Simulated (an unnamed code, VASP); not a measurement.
**Two plane-wave programs on CuO**

```
Cu O
1.0
     2.87950    0.00000    0.00000
     0.03907    2.87928    0.00000
     0.01750    0.01724    5.17634
Cu O
2 2
Direct
  0.00000 0.50000 0.00000
  0.50000 0.00000 0.50000
  0.99842 0.00167 0.74989
  0.00158 0.99833 0.25011
```

Alike in both runs: task relaxation of cell and atoms; functional PBEsol; k mesh 9 × 9 × 5; occupations fermi-dirac, width 0.05 eV; no spin polarisation; Hubbard terms Cu d U = 5.3 eV.

```csv
,VASP,unnamed code
version,VASP 6.6.1,unnamed code
potentials or method,"VASP PAW PBE potentials, release 64 (Cu, O)",unnamed-code PAW
plane-wave cutoff (eV),600,420
valence electrons in the cell,34,50
```

The unnamed code gave:

```
gap on the k mesh at the Fermi level, each at its own relaxed structure (eV)  : none
relaxed volume (Å³/atom)                                                      : 10.86
relaxed length of the cell vector where the two differ most in proportion (Å) : 2.913
```

Q: Estimate VASP's values.

A: gap on the k mesh at the Fermi level, each at its own relaxed structure (eV): none; relaxed volume (Å³/atom): 10.43; relaxed length of the cell vector where the two differ most in proportion (Å): 2.867.

VASP's potentials were made for PBE, not for PBEsol. The programs project onto different local orbitals, so the same U acts differently, and such runs can settle in different states. A gap of «none» marks a metal or a gap that the smearing closes. VASP's potentials hold 34 valence electrons a cell and the unnamed code's 50, so a difference there can come from the potentials and not from the codes.

Noted on the unnamed code's run: the plane-wave basis is chosen anew once the cell has moved, so the energies of steps on either side of that aren't comparable.

How long it took:

- unnamed code: 71 s of wall time on 2 threads of an Arm Neoverse V1, started by `dft run input.yaml --threads 2 --pin off --max-ram 5632MiB --backend cpu --events-out ev --progress --plain --runs-dir out`.

Each run was timed once on a host shared with other jobs, which can slow it. The unnamed code's time covers its whole relaxation, of 7 steps. The unnamed code was a development build.
